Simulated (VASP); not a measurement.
# P (Cmce) in VASP: relaxation of cell and atoms with PBE+D3(BJ)

Aim: the relaxation of cell and atoms of P with PBE+D3(BJ).

Program: VASP 6.6.1. These are calculated values, not measurements. Logs are shortened: lines on timing, memory, paths and dates and some standing lists are left out, and cuts for length are marked.

### 1 The cell of the first run

The structure is orthorhombic, space group Cmce (No. 64). The conventional cell has a = 3.295 Å, b = 10.930 Å, c = 4.544 Å, α = 90.00°, β = 90.00°, γ = 90.00°. P (site symmetry m) has 3 P at 2.20 to 2.25 Å within 2.9 Å.

### 2 Relaxation of cell and atoms, PBE+D3(BJ)

INCAR

```
SYSTEM = P
ALGO = Normal ; EDIFF = 1E-6
EDIFFG = -0.005 ; ENCUT = 600
GGA = PE ; IBRION = 2
ISIF = 3 ; ISMEAR = -1
IVDW = 12 ; LASPH = .TRUE.
LCHARG = .FALSE. ; LREAL = .FALSE.
LWAVE = .FALSE. ; NELM = 80
NSW = 80 ; PREC = Accurate
SIGMA = 0.02
```

KPOINTS

```
k-points
0
G
  8 8 6
  0 0 0
```

POSCAR

```
P
1.0
    1.6477431241     -5.4650377251      0.0000000000
    1.6477431241      5.4650377251      0.0000000000
    0.0000000000      0.0000000000      4.5436355900
P
4
Direct
    0.4041431300      0.5958568700      0.9111848300
    0.5958568700      0.4041431300      0.0888151700
    0.0958568700      0.9041431300      0.4111848300
    0.9041431300      0.0958568700      0.5888151700
```

Potentials or basis: VASP PAW PBE potentials, release 64 (P).

Launch:

```console
cat potpaw_PBE.64/P/POTCAR > POTCAR
mpirun -np 1 vasp_std > vasp.out
```

OUTCAR:

```text
SYSTEM = P
   EDIFF = 1E-6
   EDIFFG = -0.005
   ENCUT = 600
   GGA = PE
   IBRION = 2
   ISIF = 3
   ISMEAR = -1
   IVDW = 12
   LASPH = .TRUE.
   LREAL = .FALSE.
   NELM = 80
   NSW = 80
   PREC = Accurate
 IVDW          = 12

 ion  position               nearest neighbor table
   1  0.404  0.596  0.911-   4 2.20   4 2.20   2 2.25
   2  0.596  0.404  0.089-   3 2.20   3 2.20   1 2.25
   3  0.096  0.904  0.411-   2 2.20   2 2.20   4 2.25
   4  0.904  0.096  0.589-   1 2.20   1 2.20   3 2.25

  LATTYP: Found a base centered orthorhombic cell.
 ALAT       =     3.2954862482
 B/A-ratio  =     3.3166806435
 C/A-ratio  =     1.3787451222

  Lattice vectors:

 A1 = (   1.6477431241,  -5.4650377251,   0.0000000000)
 A2 = (   1.6477431241,   5.4650377251,   0.0000000000)
 A3 = (   0.0000000000,   0.0000000000,   4.5436355900)

Analysis of symmetry for initial positions (statically):
=====================================================================
 Subroutine PRICEL returns:
 Original cell was already a primitive cell.

 Routine SETGRP: Setting up the symmetry group for a
 base centered orthorhombic supercell.

 Subroutine GETGRP returns: Found  8 space group operations
 (whereof  4 operations were pure point group operations)
 out of a pool of  8 trial point group operations.

The static configuration has the point symmetry C_2h.
 The point group associated with its full space group is D_2h.

Analysis of symmetry for dynamics (positions and initial velocities):
=====================================================================
 Subroutine PRICEL returns:
 Original cell was already a primitive cell.

 Routine SETGRP: Setting up the symmetry group for a
 base centered orthorhombic supercell.

 Subroutine GETGRP returns: Found  8 space group operations
 (whereof  4 operations were pure point group operations)
 out of a pool of  8 trial point group operations.

The dynamic configuration has the point symmetry C_2h.
 The point group associated with its full space group is D_2h.

 Subroutine INISYM returns: Found  8 space group operations
 (whereof  4 operations are pure point group operations),
 and found     1 'primitive' translations

----------------------------------------------------------------------------------------

                                     Primitive cell

  volume of cell :      81.8307

  direct lattice vectors                    reciprocal lattice vectors
     1.647743124 -5.465037725  0.000000000     0.303445357 -0.091490677  0.000000000
     1.647743124  5.465037725  0.000000000     0.303445357  0.091490677  0.000000000
     0.000000000  0.000000000  4.543635590     0.000000000  0.000000000  0.220088073

  length of vectors
     5.708037731  5.708037731  4.543635590     0.316937894  0.316937894  0.220088073

  position of ions in fractional coordinates (direct lattice)
     0.404143130  0.595856870  0.911184830
     0.595856870  0.404143130  0.088815170
     0.095856870  0.904143130  0.411184830
     0.904143130  0.095856870  0.588815170

[... 106 lines left out ...]
   IVDW    =    12    specifies the selected vdW correction
   LEPSILON=     F    determine dielectric tensor
   LRPA    =     F    only Hartree local field effects (RPA)
 conjugate gradient relaxation of ions
 non-spin polarized calculation
  energy-cutoff  :      600.00
  volume of cell :       81.83
 maximum number of plane-waves:      2758
 NGX is ok and might be reduce to    48

--------------------------------------- Ionic step        1  -------------------------------------------

 number of electron      20.0000001 magnetization

 Free energy of the ion-electron system (eV)
  ---------------------------------------------------
  ext. energy  EPLUGINS =         0.00000000
  ---------------------------------------------------
  free energy    TOTEN  =       -21.49116522 eV

  energy without entropy =      -21.49111780  energy(sigma->0) =      -21.49114151

------------------------ aborting loop because EDIFF is reached ----------------------------------------

 Edisp (eV)   -1.35739

 E8    (eV) :    -0.5135
[... 111 lines left out ...]
  FREE ENERGIE OF THE ION-ELECTRON SYSTEM (eV)
  ---------------------------------------------------
  free  energy   TOTEN  =       -22.8797550582 eV

  energy  without entropy=      -22.8796201947  energy(sigma->0) =      -22.87968763

 E-fermi :   6.8474     XC(G=0):  -9.9835

 val. band max:        6.7085245711   @ k =   0.5000   0.3750   0.0000
 cond. band min:       6.8544612667   @ k =   0.5000   0.3750   0.0000
 fundamental gap:      0.1459366955
 Fermi energy:         6.8474221164

 k-point     1 :       0.0000    0.0000    0.0000
  band No.  band energies     occupation
      1      -9.0730      2.00000
      2      -6.1210      2.00000
      3      -2.3997      2.00000
      4      -0.2443      2.00000
      5       1.7275      2.00000
      6       2.2277      2.00000
      7       3.1299      2.00000
      8       3.7790      2.00000
      9       4.5525      2.00000
     10       5.5692      2.00000
     11       7.4992      0.00000
     12       8.3089      0.00000
     13       9.1418      0.00000
     14      10.3418      0.00000
[... 379 lines left out ...]
      3      -3.0716      2.00000
      4      -0.2771      2.00000
      5       0.6351      2.00000
      6       0.9628      2.00000
      7       2.6629      2.00000
      8       3.4091      2.00000
      9       4.5296      2.00000
     10       5.1476      2.00000
     11       7.9658      0.00000
     12       8.5586      0.00000
     13       9.1875      0.00000
     14      10.4624      0.00000

 [... further k-points ...]

[... ionic steps 4 to 23 ...]

--------------------------------------- Ionic step       24  -------------------------------------------

 number of electron      20.0000000 magnetization

------------------------ aborting loop because EDIFF is reached ----------------------------------------
[... 79 lines left out ...]
--------------------------------------- Ionic step       26  -------------------------------------------

 number of electron      20.0000000 magnetization

 Free energy of the ion-electron system (eV)
  ---------------------------------------------------
  ext. energy  EPLUGINS =         0.00000000
  ---------------------------------------------------
  free energy    TOTEN  =       -21.37497417 eV

  energy without entropy =      -21.37452554  energy(sigma->0) =      -21.37474985

 E-fermi :   7.4674     XC(G=0): -10.2631

 val. band max:        7.3988946452   @ k =   0.5000   0.1250   0.0000
 cond. band min:       7.4699194112   @ k =   0.5000   0.3750   0.0000
 fundamental gap:      0.0710247660
 Fermi energy:         7.4673928496

 k-point     1 :       0.0000    0.0000    0.0000
  band No.  band energies     occupation
      1      -8.6137      2.00000
      2      -5.2580      2.00000
      3      -1.8053      2.00000
      4       0.1065      2.00000
      5       2.3081      2.00000
      6       3.1391      2.00000
      7       3.3496      2.00000
      8       4.5409      2.00000
      9       4.7654      2.00000
     10       5.9902      2.00000
     11       8.4037      0.00000
     12       8.6660      0.00000
     13       9.3167      0.00000
     14      10.8259      0.00000
[... 426 lines left out ...]
  FREE ENERGIE OF THE ION-ELECTRON SYSTEM (eV)
  ---------------------------------------------------
  free  energy   TOTEN  =       -22.9674504788 eV

  energy  without entropy=      -22.9670018490  energy(sigma->0) =      -22.96722616

 reached required accuracy - stopping structural energy minimisation
```

CONTCAR:

```text
P
   1.00000000000000
     1.6572915599226072   -5.0786609574605093   -0.0000000000000000
     1.6572915599226072    5.0786609574605093    0.0000000000000000
     0.0000000000000000   -0.0000000000000000    4.1885782007621710
  P
     4
Direct
     0.3936868964448079    0.6063131035551921    0.9269814681550745
     0.6063131035551921    0.3936868964448079    0.0730185318449253
     0.1063131035551920    0.8936868964448079    0.4269814681550747
     0.8936868964448079    0.1063131035551919    0.5730185318449255

  0.00000000E+00  0.00000000E+00  0.00000000E+00
  0.00000000E+00  0.00000000E+00  0.00000000E+00
  0.00000000E+00  0.00000000E+00  0.00000000E+00
  0.00000000E+00  0.00000000E+00  0.00000000E+00
```

Run time: 32 min. Hardware: 1 thread of Intel Xeon 8481C, shared host; peak memory 0.34 GiB.

Results:

| Quantity | Value |
| --- | --- |
| Free energy | -22.9675 eV |
| Relaxed volume | 17.63 Å³/atom |
| Relaxed cell | a = 5.342 Å, b = 5.342 Å, c = 4.189 Å, α = 90.00°, β = 90.00°, γ = 143.85° |
| Space group after relaxing (to 0.1 Å) | Cmce (No. 64) |
| Energy gained by relaxing | 29.7 meV/atom |
| Ionic steps | 26 |
| Pressure after relaxing | 0.0 GPa |
| Largest force after relaxing | 0.004 eV/Å |
| Band gap on the k mesh | zero (bands 10 and 11 overlap by 0.25 eV) |
| Dispersion energy per atom | -0.398 eV |

Forces on the atoms (eV/Å):
```
P    0.000 -0.004  0.000
P    0.000  0.004  0.000
P    0.000  0.004  0.000
P    0.000 -0.004  0.000
```

Step by step:
| step | energy change (eV) | largest force (eV/Å) | pressure (GPa) | volume (Å³) |
| --- | --- | --- | --- | --- |
| 1 | 0.0000 | 0.3008 | -1.08 | 81.83 |
| 2 | -0.0220 | 0.2429 | -0.50 | 80.21 |
| 3 | -0.0312 | 0.3465 | 0.26 | 78.31 |
| 4 | -0.0444 | 0.2705 | 0.14 | 77.65 |
| 5 | -0.0698 | 0.0667 | -0.12 | 75.67 |
| 6 | -0.0680 | 0.3174 | -0.44 | 71.77 |
| 7 | -0.0782 | 0.1030 | -0.30 | 74.07 |
| 8 | -0.0988 | 0.0640 | -0.32 | 73.00 |
| 9 | -0.1169 | 0.0454 | -0.13 | 70.93 |
| 10 | -0.1172 | 0.0498 | -0.09 | 70.64 |
| 11 | -0.1172 | 0.0509 | -0.07 | 70.57 |
| 12 | -0.1176 | 0.0268 | -0.02 | 70.42 |
| 13 | -0.1178 | 0.0259 | 0.07 | 70.21 |
| 14 | -0.1182 | 0.0099 | -0.02 | 70.15 |
| 15 | -0.1183 | 0.0337 | -0.08 | 70.09 |
| 16 | -0.1184 | 0.0218 | 0.13 | 69.95 |
| 17 | -0.1184 | 0.0225 | 0.11 | 69.97 |
| 18 | -0.1186 | 0.0106 | 0.09 | 70.04 |
| 19 | -0.1187 | 0.0214 | 0.06 | 70.15 |
| 20 | -0.1188 | 0.0119 | -0.01 | 70.27 |
| 21 | -0.1188 | 0.0114 | -0.04 | 70.32 |
| 22 | -0.1188 | 0.0041 | 0.02 | 70.35 |
| 23 | -0.1189 | 0.0028 | 0.07 | 70.38 |
| 24 | -0.1189 | 0.0094 | -0.01 | 70.49 |
| 25 | -0.1189 | 0.0075 | 0.00 | 70.47 |
| 26 | -0.1189 | 0.0041 | -0.01 | 70.51 |

Final structure:
```
P
1.0
     1.65729   -5.07866    0.00000
     1.65729    5.07866    0.00000
     0.00000    0.00000    4.18858
P
4
Direct
  0.39369 0.60631 0.92698
  0.60631 0.39369 0.07302
  0.10631 0.89369 0.42698
  0.89369 0.10631 0.57302
```

Levels at points of the mesh, in eV from the Fermi level:
```csv
k point,band 6,band 7,band 8,band 9,band 10,band 11,band 12,band 13,band 14
"(0.00, 0.00, 0.00)",-4.33,-4.12,-2.93,-2.70,-1.48,0.94,1.20,1.85,3.36
"(0.50, 0.00, 0.00)",-5.12,-3.30,-3.30,-2.73,-2.73,0.76,0.76,1.03,1.03
"(0.50, 0.50, 0.00)",-5.37,-4.40,-2.20,-1.82,-0.35,0.43,0.61,2.43,3.06
"(0.00, 0.00, 0.50)",-5.21,-3.14,-3.14,-0.97,-0.97,1.43,1.43,2.21,2.21
"(0.50, 0.00, 0.50)",-5.93,-5.82,-5.82,-2.13,-2.13,1.57,1.57,4.59,4.59
"(0.50, 0.50, 0.50)",-3.23,-2.46,-2.46,-1.33,-1.33,1.31,1.31,2.69,2.69
```

The gap in the log of VASP goes by the Fermi energy; the results here count the filled bands.